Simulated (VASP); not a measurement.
# LiCl (F-43m) in VASP: G0W0 quasiparticle levels with PBE

Aim: the G0W0 quasiparticle levels of LiCl with PBE.

All numbers are computed with VASP 6.6.1; they aren't measurements. Logs are shortened: lines on timing, memory, paths and dates and some standing lists are left out, and cuts for length are marked.

## Step 1: The cell of the first run

Symmetry: F-43m, No. 216, cubic system. The conventional cell has a = 5.466 Å, b = 5.466 Å, c = 5.466 Å, α = 90.00°, β = 90.00°, γ = 90.00°. Li (site symmetry -43m) has 4 Cl at 2.37 Å within 3.1 Å. Within 3.1 Å of Cl (site symmetry -43m) lie 4 Li at 2.37 Å.

## Step 2: G0W0 quasiparticle levels, PBE

File POSCAR:

```
LiCl
1.0
    0.0000000000      2.7330425300      2.7330425300
    2.7330425300      0.0000000000      2.7330425300
    2.7330425300      2.7330425300      0.0000000000
Li Cl
1 1
Direct
    0.0000000000      0.0000000000      0.0000000000
    0.2500000000      0.2500000000      0.2500000000
```

File INCAR.step1:

```
SYSTEM = LiCl
PREC     = Accurate       ! precision mode
ENCUT    = 500            ! plane-wave cutoff, eV
EDIFF    = 1E-8           ! SCF threshold, eV
ISMEAR   = 0              ! smearing method
SIGMA    = 0.01           ! smearing width, eV
LREAL    = .False.        ! projectors in reciprocal space
LASPH    = .True.         ! aspherical terms in the spheres
NELM     = 100            ! most SCF steps
ALGO     = Normal         ! electronic algorithm
LWAVE    = .True.         ! write WAVECAR
LCHARG   = .False.        ! write CHGCAR
GGA      = PE             ! functional
```

File INCAR.step2:

```
SYSTEM = LiCl
PREC     = Accurate       ! precision mode
ENCUT    = 500            ! plane-wave cutoff, eV
EDIFF    = 1E-8           ! SCF threshold, eV
ISMEAR   = 0              ! smearing method
SIGMA    = 0.01           ! smearing width, eV
LREAL    = .False.        ! projectors in reciprocal space
LASPH    = .True.         ! aspherical terms in the spheres
NELM     = 1              ! most SCF steps
ALGO     = Exact          ! electronic algorithm
LWAVE    = .True.         ! write WAVECAR
LCHARG   = .False.        ! write CHGCAR
GGA      = PE             ! functional
NBANDS   = 70             ! bands
LOPTICS  = .True.         ! frequency-dependent dielectric function
ISTART   = 1
```

File INCAR.step3:

```
SYSTEM = LiCl
PREC     = Accurate       ! precision mode
ENCUT    = 500            ! plane-wave cutoff, eV
EDIFF    = 1E-8           ! SCF threshold, eV
ISMEAR   = 0              ! smearing method
SIGMA    = 0.01           ! smearing width, eV
LREAL    = .False.        ! projectors in reciprocal space
LASPH    = .True.         ! aspherical terms in the spheres
ALGO     = EVGW0          ! electronic algorithm
LWAVE    = .False.        ! write WAVECAR
LCHARG   = .False.        ! write CHGCAR
GGA      = PE             ! functional
NELMGW   = 1            
NBANDS   = 70             ! bands
ENCUTGW  = 80.0           ! cutoff of the response function
NOMEGA   = 96             ! frequency points
PRECFOCK = Fast         
ISTART   = 1            
NBANDSGW = 12           
OMEGAMAX = 20
```

File KPOINTS:

```
regular mesh
0
Gamma
  4 4 4
  0 0 0
```

Potentials or basis: VASP PAW PBE potentials, release 64 (Li_GW, Cl_GW).

Launch:

```
cat potpaw_PBE.64/Li_GW/POTCAR potpaw_PBE.64/Cl_GW/POTCAR > POTCAR
cp INCAR.step1 INCAR
mpirun -np 1 vasp_std > vasp.out
cp INCAR.step2 INCAR
mpirun -np 1 vasp_std > vasp.out
cp INCAR.step3 INCAR
mpirun -np 1 vasp_std > vasp.out
```

OUTCAR:

```text
SYSTEM = LiCl
   PREC = Accurate
   ENCUT = 500
   EDIFF = 1E-8
   ISMEAR = 0
   LREAL = .False.
   LASPH = .True.
   GGA = PE
   NELMGW = 1
   ENCUTGW = 80.0
   PRECFOCK = Fast
   ISTART = 1

 ion  position               nearest neighbor table
   1  0.000  0.000  0.000-   2 2.37   2 2.37   2 2.37   2 2.37
   2  0.250  0.250  0.250-   1 2.37   1 2.37   1 2.37   1 2.37

  LATTYP: Found a face centered cubic cell.
 ALAT       =     5.4660850600

  Lattice vectors:

 A1 = (   0.0000000000,   2.7330425300,   2.7330425300)
 A2 = (   2.7330425300,   0.0000000000,   2.7330425300)
 A3 = (   2.7330425300,   2.7330425300,   0.0000000000)

Analysis of symmetry for initial positions (statically):
=====================================================================
 Subroutine PRICEL returns:
 Original cell was already a primitive cell.

 Routine SETGRP: Setting up the symmetry group for a
 face centered cubic supercell.

 Subroutine GETGRP returns: Found 24 space group operations
 (whereof 24 operations were pure point group operations)
 out of a pool of 48 trial point group operations.

The static configuration has the point symmetry T_d .

Analysis of symmetry for dynamics (positions and initial velocities):
=====================================================================
 Subroutine PRICEL returns:
 Original cell was already a primitive cell.

 Routine SETGRP: Setting up the symmetry group for a
 face centered cubic supercell.

 Subroutine GETGRP returns: Found 24 space group operations
 (whereof 24 operations were pure point group operations)
 out of a pool of 48 trial point group operations.

The dynamic configuration has the point symmetry T_d .

 Subroutine INISYM returns: Found 24 space group operations
 (whereof 24 operations are pure point group operations),
 and found     1 'primitive' translations

----------------------------------------------------------------------------------------

                                     Primitive cell

  volume of cell :      40.8290

  direct lattice vectors                    reciprocal lattice vectors
     0.000000000  2.733042530  2.733042530    -0.182946293  0.182946293  0.182946293
     2.733042530  0.000000000  2.733042530     0.182946293 -0.182946293  0.182946293
     2.733042530  2.733042530  0.000000000     0.182946293  0.182946293 -0.182946293

  length of vectors
     3.865105812  3.865105812  3.865105812     0.316872275  0.316872275  0.316872275

  position of ions in fractional coordinates (direct lattice)
     0.000000000  0.000000000  0.000000000
     0.250000000  0.250000000  0.250000000

  ion indices of the primitive-cell ions
   primitive index   ion index
                 1           1
                 2           2

----------------------------------------------------------------------------------------

 KPOINTS: regular mesh

Automatic generation of k-mesh.
 Grid dimensions read from file:
 generate k-points for:    4    4    4

 Generating k-lattice:

  Cartesian coordinates                     Fractional coordinates (reciprocal lattice)
    -0.045736573  0.045736573  0.045736573     0.250000000  0.000000000  0.000000000
     0.045736573 -0.045736573  0.045736573     0.000000000  0.250000000  0.000000000
     0.045736573  0.045736573 -0.045736573     0.000000000  0.000000000  0.250000000

  Length of vectors
     0.079218069  0.079218069  0.079218069

  Shift w.r.t. Gamma in fractional coordinates (k-lattice)
     0.000000000  0.000000000  0.000000000

 Subroutine IBZKPT returns following result:
 ===========================================

 Found      8 irreducible k-points:

 Following reciprocal coordinates:
            Coordinates               Weight
  0.000000  0.000000  0.000000      1.000000
  0.250000  0.000000  0.000000      8.000000
  0.500000  0.000000  0.000000      4.000000
  0.250000  0.250000  0.000000      6.000000
  0.500000  0.250000  0.000000     24.000000
 -0.250000  0.250000  0.000000     12.000000
  0.500000  0.500000  0.000000      3.000000
 -0.250000  0.500000  0.250000      6.000000
   k-points           NKPTS =      8   k-points in BZ     NKDIM =     64   number of bands    NBANDS=     70
   number of dos      NEDOS =    301   number of ions     NIONS =      2
   total plane-waves  NPLWV =  21952
   dimension x,y,z NGX =    28 NGY =   28 NGZ =   28
   dimension x,y,z NGXF=    56 NGYF=   56 NGZF=   56
   ions per type =               1   1
   NGX,Y,Z   is equivalent  to a cutoff of  12.04, 12.04, 12.04 a.u.
   NGXF,Y,Z  is equivalent  to a cutoff of  24.09, 24.09, 24.09 a.u.
 SYSTEM =  LiCl
   PREC   = accura    normal or accurate (medium, high low for compatibility)
   ISTART =      1    job   : 0-new  1-cont  2-samecut
   ICHARG =      0    charge: 1-file 2-atom 10-const
   ISPIN  =      1    spin polarized calculation?
   LNONCOLLINEAR =      F non collinear calculations
   LSORBIT =      F    spin-orbit coupling
   LASPH  =      T    aspherical Exc in radial PAW
   ENCUT  =  500.0 eV  36.75 Ry    6.06 a.u.   7.05  7.05  7.05*2*pi/ulx,y,z
   NELM   =     60;   NELMIN=  2; NELMDL=  0     # of ELM steps
   EDIFF  = 0.1E-07   stopping-criterion for ELM
   LREAL  =      F    real-space projection
   EDIFFG = 0.1E-06   stopping-criterion for IOM
   NSW    =      0    number of steps for IOM
   IBRION =     -1    ionic relax: 0-MD 1-quasi-New 2-CG
   NFREE  =      0    steps in history (QN), initial steepest desc. (CG)
   ISIF   =      0    stress and relaxation
   ISYM   =      3    0-nonsym 1-usesym 2-fastsym
   POTIM  = 0.5000    time-step for ionic-motion
   TEBEG  =    0.0;   TEEND  =   0.0 temperature during run
   PSTRESS=    0.0 pullay stress
   NELECT =       8.0000    total number of electrons
   NUPDOWN=      -1.0000    fix difference up-down
   EMIN   =  10.00;   EMAX   =-10.00  energy-range for DOS
   EFERMI =   0.00;   METHOD = LEGACY
   ISMEAR =     0;   SIGMA  =   0.01  broadening in eV -4-tet -1-fermi 0-gaus
   EFERMI_NEDOS =   21; number of points for ismear=-14 and -15
   IALGO  =     38    algorithm
   IMIX   =      4    mixing-type and parameters
     AMIX     =   0.40;   BMIX     =  1.00
     AMIX_MAG =   1.60;   BMIX_MAG =  1.00
  volume/ion in A,a.u.               =      20.41       137.76
  Fermi-wavevector in a.u.,A,eV,Ry     =   0.950857  1.796859 12.301416  0.904129
  Thomas-Fermi vector in A             =   2.079273
   LORBIT       =      0    0 simple, 1 ext, 2 COOP (PROOUT), +10 PAW based schemes
   GGA     = PE    functional components
   LHFCALC =     T    Hartree Fock is set to
   PRECFOCK=fast      Normal, Fast or Accurate (Low or Medium for compatibility)
   ENCUT4O =  -1.0   cutoff for four orbital integrals eV
   NKREDX  =     1    reduce k-point grid by
   NKREDY  =     1    reduce k-point grid by
   NKREDZ  =     1    reduce k-point grid by
   AEXX    =    1.0000 exact exchange contribution
   HFSCREEN=    0.0000 screening length (either q_TF or 0.3 A-1)
   HFSCREENC=   0.0000 screening length for correlation (either q_TF or 0.3 A-1)
   ENCUTFOCK=  -1.0 apply spherical cutoff to Coloumb kernel
   IVDW    =     0    specifies the selected vdW correction
   LEPSILON=     F    determine dielectric tensor
   LRPA    =     F    only Hartree local field effects (RPA)
   LRPAFORCE           =     F    calculate RPA forces
   ENCUTGW             =  80.0    cutoff for response function in eV
   ENCUTGWSOFT         =  64.0    soft cutoff for Coulomb kernel in GW response function in eV
   ENCUTLF             =  -1.0    cutoff for local field effects
   NELMGW              =     1    number of iterations in solving QP/BSE equation
   NELMHF              =     1    number of iterations in the inner HF iteration
   NKREDLFX            =     1    NKREDLFY  =   1   NKREDLFZ  =   1
 non-spin polarized calculation
 Gauss-broadening in eV      SIGMA  =   0.01
  energy-cutoff  :      500.00
  volume of cell :       40.83
 maximum number of plane-waves:      1056
  NGX = 16; NGY = 16; NGZ = 16
   NGX = 15   NGY = 15   NGZ = 15
 maximum number of plane-waves:        70
 NGX is ok and might be reduce to    14

 QP shifts <psi_nk| G(iteration)W_0 |psi_nk>: iteration 1
 for sc-GW calculations column KS-energies equals QP-energies in previous step
 and V_xc(KS)=  KS-energies - (<T + V_ion + V_H > + <T+V_H+V_ion>^1  + <V_x>^1)

 k-point   1 :       0.0000    0.0000    0.0000
  band No.  KS-energies  QP-energies   sigma(KS)   V_xc(KS)     V^pw_x(r,r')   Z            occupation Imag(sigma)

      1     -15.1458     -16.2444     -16.3623     -14.9600     -24.2651       0.7834       2.0000       1.4089
      2      -2.4011      -4.1683     -16.7290     -14.5471     -18.9236       0.8100       2.0000       0.0422
      3      -2.4011      -4.1683     -16.7290     -14.5471     -18.9236       0.8100       2.0000       0.0422
      4      -2.4011      -4.1683     -16.7290     -14.5471     -18.9236       0.8100       2.0000       0.0422
      5       3.6450       4.4409      -6.1098      -7.0403      -3.1583       0.8554       0.0000      -0.0407
      6       7.7057       9.2992      -6.5496      -8.4340      -3.4144       0.8456       0.0000      -0.0442
      7       7.7057       9.2992      -6.5496      -8.4340      -3.4144       0.8456       0.0000      -0.0442
      8       7.7057       9.2992      -6.5496      -8.4340      -3.4144       0.8456       0.0000      -0.0442
      9      11.8903      13.7748      -7.9998     -10.3006      -4.4385       0.8191       0.0000      -0.0724
     10      11.8903      13.7748      -7.9998     -10.3006      -4.4385       0.8191       0.0000      -0.0724
     11      15.3084      15.9305      -5.3981      -6.1812      -1.2874       0.7943       0.0000      -0.2898
     12      15.3084      15.9305      -5.3981      -6.1812      -1.2874       0.7943       0.0000      -0.2898

 k-point   2 :       0.2500    0.0000    0.0000
  band No.  KS-energies  QP-energies   sigma(KS)   V_xc(KS)     V^pw_x(r,r')   Z            occupation Imag(sigma)
[... 97 lines left out ...]
      1     -14.7479     -15.6148     -16.6992     -15.4353     -24.5642       0.6859       2.0000       1.1529
      2      -3.8169      -5.8452     -15.4499     -12.9031     -17.7573       0.7964       2.0000       0.0490
      3      -3.5362      -5.5395     -15.7839     -13.2689     -18.0953       0.7965       2.0000       0.0472
      4      -3.3878      -5.3210     -15.6495     -13.2294     -17.8817       0.7988       2.0000       0.0455
      5       5.7300       6.7250      -6.4576      -7.6319      -3.5714       0.8474       0.0000      -0.0418
      6       8.3184       9.5748      -6.9179      -8.4116      -3.7965       0.8411       0.0000      -0.0482
      7       8.4068       9.7120      -6.0684      -7.6272      -2.6735       0.8372       0.0000      -0.0546
      8       9.4188      11.0910      -7.5567      -9.5862      -4.1451       0.8239       0.0000      -0.0558
      9      11.7279      13.2773      -6.8489      -8.7889      -2.9733       0.7987       0.0000      -0.0933
     10      13.6204      15.8393      -8.5365     -11.3205      -4.6302       0.7970       0.0000      -0.0991
     11      14.6172      15.7685      -7.1691      -8.6240      -3.0231       0.7913       0.0000      -0.2336
     12      14.7619      16.8159      -8.3497     -10.9123      -4.2406       0.8015       0.0000      -0.1834
```

Wall time 78 s (1 thread of Intel Xeon Platinum 8488C (Sapphire Rapids), shared host); peak memory 0.37 GiB.

What came out:

- Quasiparticle gap: 8.61 eV
- Least direct quasiparticle gap: 8.61 eV
- Band gap of the starting levels on the mesh: 6.05 eV
- Least direct gap of the starting levels on the mesh: 6.05 eV

Caveat: the k points lie up to 0.50 Å⁻¹ apart; bands, screening cutoff and mesh are small and nothing is extrapolated, so the quasiparticle values aren't converged; the structure was generated, so it needn't be the stable form of LiCl.
